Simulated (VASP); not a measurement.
# Zr2Si5O4 (an interface model) in VASP: notebook, part 2 of 2

VASP 6.6.1. Earlier steps stand in the parts before.

### 3 Single point, PBE

This run uses another cell than the first one, of 17.21 Å³/atom.

INCAR reads:

```
PREC = Accurate ; ENCUT = 520
EDIFF = 1E-6 ; ISMEAR = 0
SIGMA = 0.05 ; LREAL = Auto
LASPH = T ; NELM = 60
ALGO = Normal ; ISIF = 2
LWAVE = F ; LCHARG = F
GGA = PE ; NBANDS = 164
LUSENCCL = F
```

KPOINTS reads:

```
Automatic mesh
0
Gamma
  5 5 1
```

POSCAR reads:

```
Zr2Si5O4
1.0
    5.4700937548      0.0000000000      0.0000000000
    0.0000000000      5.4700937548      0.0000000000
    0.0000000000      0.0000000000     25.3103192551
Si O Zr
20 16 8
Direct
    0.2500000000      0.2500000000      0.0197547884
   -0.2500000000      0.7500000000      0.0197547884
   -0.5000000000      0.5000000000      0.0737850605
    0.0000000000      0.0000000000      0.0737850605
   -0.2500000000      0.2500000000      0.1278153327
   -0.7500000000      0.7500000000      0.1278153327
   -1.0000000000      0.5000000000      0.1818456049
   -0.5000000000      0.0000000000      0.1818456049
   -0.7500000000      0.2500000000      0.2358758771
   -1.2500000000      0.7500000000      0.2358758771
   -1.5000000000      0.5000000000      0.2899061493
   -1.0000000000      0.0000000000      0.2899061493
   -1.2500000000      0.2500000000      0.3439364215
   -1.7500000000      0.7500000000      0.3439364215
   -2.0000000000      0.5000000000      0.3979666937
   -1.5000000000      0.0000000000      0.3979666937
   -1.7500000000      0.2500000000      0.4519969659
   -2.2500000000      0.7500000000      0.4519969659
   -2.5000000000      0.5000000000      0.5060272381
   -2.0000000000      0.0000000000      0.5060272381
   -2.0000000000      0.0000000000      0.5783297635
   -1.8352099785     -0.5000000000      0.5783297635
   -1.4053091161     -0.4430306100      0.6547480134
   -1.4299008624      0.0569693900      0.6547480134
   -1.9053091161     -0.8909565355      0.6735625704
   -1.9299008624     -0.3909565355      0.6735625704
   -1.5000000000     -0.3339871455      0.7499808203
   -1.3352099785     -0.8339871455      0.7499808203
   -2.0000000000     -0.1567953209      0.7758012061
   -1.8352099785     -0.6567953209      0.7758012061
   -1.4053091161     -0.5998259309      0.8522194561
   -1.4299008624     -0.0998259309      0.8522194561
   -1.9053091161     -1.0477518564      0.8710340131
   -1.9299008624     -0.5477518564      0.8710340131
   -1.5000000000     -0.4907824665      0.9474522630
   -1.3352099785     -0.9907824665      0.9474522630
   -1.7197007004     -0.1669977637      0.6199913727
   -2.1155092781     -0.6669977637      0.6199913727
   -1.2197007004     -0.1669893818      0.7083192111
   -1.6155092781     -0.6669893818      0.7083192111
   -1.7197007004     -0.3237930846      0.8174628153
   -2.1155092781     -0.8237930846      0.8174628153
   -1.2197007004     -0.3237847027      0.9057906538
   -1.6155092781     -0.8237847027      0.9057906538
```

Potentials or basis: VASP PAW PBE potentials, release 64 (Si, O, Zr_sv).

Run with:

```bash
$ cat potpaw_PBE.64/Si/POTCAR potpaw_PBE.64/O/POTCAR potpaw_PBE.64/Zr_sv/POTCAR > POTCAR
$ mpirun -np 1 vasp_std > vasp.out
```

OUTCAR:

```text
PREC = Accurate
   ENCUT = 520
   EDIFF = 1E-6
   ISMEAR = 0
   LREAL = Auto
   LASPH = T
   NELM = 60
   ISIF = 2
   GGA = PE

 ion  position               nearest neighbor table
   1  0.250  0.250  0.020-   3 2.37   4 2.37  44 3.00
   2  0.750  0.750  0.020-  36 2.36   4 2.37   3 2.37  43 2.92
   3  0.500  0.500  0.074-   1 2.37   2 2.37   5 2.37   6 2.37
   4  0.000  0.000  0.074-   1 2.37   2 2.37   5 2.37   6 2.37
   5  0.750  0.250  0.128-   7 2.37   8 2.37   3 2.37   4 2.37
   6  0.250  0.750  0.128-   7 2.37   8 2.37   3 2.37   4 2.37
   7  0.000  0.500  0.182-   5 2.37   6 2.37   9 2.37  10 2.37
[... 9 lines left out ...]
  17  0.250  0.250  0.452-  15 2.37  16 2.37  19 2.37  20 2.37
  18  0.750  0.750  0.452-  15 2.37  16 2.37  19 2.37  20 2.37
  19  0.500  0.500  0.506-  17 2.37  18 2.37
  20  0.000  0.000  0.506-  21 1.83  18 2.37  17 2.37  37 3.39  38 3.47
  21  0.000  0.000  0.578-  20 1.83  37 2.07  38 2.20
  22  0.165  0.500  0.578-  38 2.07  37 2.20
  23  0.595  0.557  0.655-  40 2.16  38 2.19  39 2.27  37 2.45
  24  0.570  0.057  0.655-  39 2.16  37 2.19  40 2.27  38 2.45
  25  0.095  0.109  0.674-  38 2.16  40 2.19  37 2.27  39 2.45
  26  0.070  0.609  0.674-  37 2.16  39 2.19  38 2.27  40 2.45
  27  0.500  0.666  0.750-  39 2.07  41 2.09  40 2.20
  28  0.665  0.166  0.750-  40 2.07  42 2.09  39 2.20
  29  0.000  0.843  0.776-  41 2.07  39 2.09  42 2.20
  30  0.165  0.343  0.776-  42 2.07  40 2.09  41 2.20
  31  0.595  0.400  0.852-  44 2.16  42 2.19  43 2.27  41 2.45
  32  0.570  0.900  0.852-  43 2.16  41 2.19  44 2.27  42 2.45
  33  0.095  0.952  0.871-  42 2.16  44 2.19  41 2.27  43 2.45
  34  0.070  0.452  0.871-  41 2.16  43 2.19  42 2.27  44 2.45
  35  0.500  0.509  0.947-  43 2.07  44 2.20
  36  0.665  0.009  0.947-  44 2.07  43 2.20   2 2.36
  37  0.280  0.833  0.620-  21 2.07  26 2.16  24 2.19  22 2.20  25 2.27  23 2.45  20 3.39  38 3.49
                            38 3.49  39 3.53  39 3.53  40 3.58  40 3.58
  38  0.884  0.333  0.620-  22 2.07  25 2.16  23 2.19  21 2.20  26 2.27  24 2.45  20 3.47  37 3.49
                            37 3.49  40 3.53  40 3.53  39 3.58  39 3.58
  39  0.780  0.833  0.708-  27 2.07  29 2.09  24 2.16  26 2.19  28 2.20  23 2.27  25 2.45  42 3.39
                            40 3.49  40 3.49  37 3.53  37 3.53  38 3.58  38 3.58
  40  0.384  0.333  0.708-  28 2.07  30 2.09  23 2.16  25 2.19  27 2.20  24 2.27  26 2.45  41 3.39
                            39 3.49  39 3.49  38 3.53  38 3.53  37 3.58  37 3.58
  41  0.280  0.676  0.817-  29 2.07  27 2.09  34 2.16  32 2.19  30 2.20  33 2.27  31 2.45  40 3.39
                            42 3.49  42 3.49  43 3.53  43 3.53  44 3.58  44 3.58
  42  0.884  0.176  0.817-  30 2.07  28 2.09  33 2.16  31 2.19  29 2.20  34 2.27  32 2.45  39 3.39
                            41 3.49  41 3.49  44 3.53  44 3.53  43 3.58  43 3.58
  43  0.780  0.676  0.906-  35 2.07  32 2.16  34 2.19  36 2.20  31 2.27  33 2.45   2 2.92  44 3.49
                            44 3.49  41 3.53  41 3.53  42 3.58  42 3.58
  44  0.384  0.176  0.906-  36 2.07  31 2.16  33 2.19  35 2.20  32 2.27  34 2.45   1 3.00  43 3.49
                            43 3.49  42 3.53  42 3.53  41 3.58  41 3.58

  LATTYP: Found a simple tetragonal cell.
 ALAT       =     5.4700937548
 C/A-ratio  =     4.6270357309

  Lattice vectors:

 A1 = (   5.4700937548,   0.0000000000,   0.0000000000)
 A2 = (   0.0000000000,   5.4700937548,   0.0000000000)
 A3 = (   0.0000000000,   0.0000000000,  25.3103192551)

Analysis of symmetry for initial positions (statically):
=====================================================================
 Subroutine PRICEL returns:
 Original cell was already a primitive cell.

 Routine SETGRP: Setting up the symmetry group for a
 simple tetragonal supercell.

 Subroutine GETGRP returns: Found  1 space group operations
 (whereof  1 operations were pure point group operations)
[... 175 lines left out ...]
   ions per type =              20  16   8
   NGX,Y,Z   is equivalent  to a cutoff of  12.76, 12.76, 12.61 a.u.
   NGXF,Y,Z  is equivalent  to a cutoff of  25.53, 25.53, 25.22 a.u.
 SYSTEM =  unknown system
   PREC   = accura    normal or accurate (medium, high low for compatibility)
   ISTART =      0    job   : 0-new  1-cont  2-samecut
   ICHARG =      2    charge: 1-file 2-atom 10-const
   ISPIN  =      1    spin polarized calculation?
   LNONCOLLINEAR =      F non collinear calculations
   LSORBIT =      F    spin-orbit coupling
   LASPH  =      T    aspherical Exc in radial PAW
   ENCUT  =  520.0 eV  38.22 Ry    6.18 a.u.  10.17 10.17 47.06*2*pi/ulx,y,z
   NELM   =     60;   NELMIN=  2; NELMDL= -5     # of ELM steps
   EDIFF  = 0.1E-05   stopping-criterion for ELM
   LREAL  =      T    real-space projection
   EDIFFG = 0.1E-04   stopping-criterion for IOM
   NSW    =      0    number of steps for IOM
   IBRION =     -1    ionic relax: 0-MD 1-quasi-New 2-CG
   NFREE  =      0    steps in history (QN), initial steepest desc. (CG)
   ISIF   =      2    stress and relaxation
   ISYM   =      2    0-nonsym 1-usesym 2-fastsym
   POTIM  = 0.5000    time-step for ionic-motion
   TEBEG  =    0.0;   TEEND  =   0.0 temperature during run
   PSTRESS=    0.0 pullay stress
   NELECT =     272.0000    total number of electrons
   NUPDOWN=      -1.0000    fix difference up-down
   EMIN   =  10.00;   EMAX   =-10.00  energy-range for DOS
   EFERMI =   0.00;   METHOD = LEGACY
   ISMEAR =     0;   SIGMA  =   0.05  broadening in eV -4-tet -1-fermi 0-gaus
   EFERMI_NEDOS =   21; number of points for ismear=-14 and -15
   IALGO  =     38    algorithm
   IMIX   =      4    mixing-type and parameters
     AMIX     =   0.40;   BMIX     =  1.00
     AMIX_MAG =   1.60;   BMIX_MAG =  1.00
  volume/ion in A,a.u.               =      17.21       116.15
  Fermi-wavevector in a.u.,A,eV,Ry     =   1.163685  2.199046 18.424501  1.354163
  Thomas-Fermi vector in A             =   2.300232
   LORBIT       =      0    0 simple, 1 ext, 2 COOP (PROOUT), +10 PAW based schemes
   GGA     = PE    functional components
   LHFCALC =     F    Hartree Fock is set to
   AEXX    =    0.0000 exact exchange contribution
   IVDW    =     0    specifies the selected vdW correction
   LEPSILON=     F    determine dielectric tensor
   LRPA    =     F    only Hartree local field effects (RPA)
 non-spin polarized calculation
 Gauss-broadening in eV      SIGMA  =   0.05
  energy-cutoff  :      520.00
  volume of cell :      757.33
 maximum number of plane-waves:     20424
 NGX is ok and might be reduce to    42
   NGX = 21   NGY = 21   NGZ = 95

 number of electron     272.0000014 magnetization

 Free energy of the ion-electron system (eV)
  ---------------------------------------------------
  ext. energy  EPLUGINS =         0.00000000
  ---------------------------------------------------
  free energy    TOTEN  =      -327.14347897 eV

  energy without entropy =     -327.13860388  energy(sigma->0) =     -327.14104143

 E-fermi :   6.0651     XC(G=0):  -9.7287

 val. band max:        6.0493345181   @ k =  -0.4000   0.2000   0.0000
 cond. band min:       6.0668985145   @ k =   0.0000   0.0000   0.0000
 fundamental gap:      0.0175639964
 Fermi energy:         6.0650596076

 k-point     1 :       0.0000    0.0000    0.0000
  band No.  band energies     occupation
      1     -45.0786      2.00000
      2     -44.7830      2.00000
      3     -44.7573      2.00000
      4     -44.7286      2.00000
      5     -44.5240      2.00000
      6     -44.4985      2.00000
[... 1952 lines left out ...]
    147       7.6128      0.00000
    148       7.7395      0.00000
 [bands above 148 left out]

------------------------ aborting loop because EDIFF is reached ----------------------------------------

  FORCE on cell =-STRESS in cart. coord.  units (eV):
  Direction    XX          YY          ZZ          XY          YZ          ZX
  --------------------------------------------------------------------------------------
  -------------------------------------------------------------------------------------
  Total      -28.5626747    -25.0025035    -16.2859638      1.1310923     -0.0211726     -2.8506004
  in kB      -60.4257839    -52.8940616    -34.4537806      2.3928830     -0.0447917     -6.0305895
  external PRESSURE =     -49.2578754 kB  Pullay stress =       0.0000000 kB

 VOLUME and BASIS-vectors are now :
 -----------------------------------------------------------------------------
  energy-cutoff  :      520.00
  volume of cell :      757.33
      direct lattice vectors                 reciprocal lattice vectors
     5.470093755  0.000000000  0.000000000     0.182812223  0.000000000  0.000000000
     0.000000000  5.470093755  0.000000000     0.000000000  0.182812223  0.000000000
     0.000000000  0.000000000 25.310319255     0.000000000  0.000000000  0.039509577

 POSITION                                       TOTAL-FORCE (eV/Angst)
 -----------------------------------------------------------------------------------
      1.36752      1.36752      0.50000        -0.271332     -0.096395     -0.580958
      4.10257      4.10257      0.50000         0.733103     -0.103720     -0.904416
      2.73505      2.73505      1.86752        -0.502301      0.120817     -0.322751
      0.00000      0.00000      1.86752        -0.216211      0.484108     -0.076355
      4.10257      1.36752      3.23505         0.252232      0.034571      0.105635
      1.36752      4.10257      3.23505        -0.135801     -0.214930      0.068610
[... 36 lines left out ...]
      4.26831      3.69896     22.92585        -1.987480     -0.249102      0.980217
      2.10320      0.96391     22.92585         1.403761      0.927179      1.461701
 -----------------------------------------------------------------------------------
    total drift:                               -0.004507      0.000220      0.023980

  FREE ENERGIE OF THE ION-ELECTRON SYSTEM (eV)
  ---------------------------------------------------
  free  energy   TOTEN  =      -327.1434789696 eV

  energy  without entropy=     -327.1386038843  energy(sigma->0) =     -327.14104143
```

Wall time 3.9 min (1 × NVIDIA H100 80GB with 1 thread of AMD EPYC 7R13 (Zen 3), shared host); peak memory 2.2 GiB.

What came out:

```yaml
Free_energy: -327.1435 eV
Pressure: -4.9 GPa
Largest_force: 2.284 eV/Å
Band_gap_on_the_k_mesh: 0.02 eV (least direct gap 0.27 eV)
```

Forces in eV/Å, atoms in the order of the input:
```
Si  -0.271 -0.096 -0.581
Si   0.733 -0.104 -0.904
Si  -0.502  0.121 -0.323
Si  -0.216  0.484 -0.076
Si   0.252  0.035  0.106
Si  -0.136 -0.215  0.069
Si  -0.022  0.021  0.027
Si  -0.117  0.139 -0.045
Si  -0.025  0.022  0.019
Si   0.041 -0.071 -0.003
Si   0.011  0.037 -0.043
Si  -0.003  0.028  0.030
Si  -0.119  0.137 -0.025
Si   0.088 -0.165 -0.043
Si   0.013  0.072 -0.021
Si   0.123  0.060  0.010
Si   0.166  0.349  0.662
Si  -0.282 -0.349  0.413
Si   0.546  0.115  0.923
Si   0.110 -0.003  0.554
O   -0.029  0.246 -1.678
O   -1.432  0.034  1.549
O    0.085  0.114 -0.383
O   -0.082 -0.177 -0.752
O   -0.240 -0.243 -0.413
O    0.076  0.287  0.113
O    0.095 -0.028 -0.284
O   -0.132 -0.013 -0.331
O   -0.082  0.005 -0.233
O    0.092  0.002 -0.263
O    0.062 -0.137 -0.484
O    0.059 -0.015 -0.326
O   -0.022  0.017  0.329
O    0.044 -0.083  0.258
O    0.910  0.322 -1.510
O   -0.175 -1.172  0.508
Zr  -0.523 -1.986 -0.256
Zr   1.447  1.423 -1.048
Zr   0.068 -0.073  0.516
Zr  -0.031  0.157  0.363
Zr   0.234 -0.018  0.593
Zr  -0.231  0.040  0.540
Zr  -1.987 -0.249  0.980
Zr   1.404  0.927  1.462
```
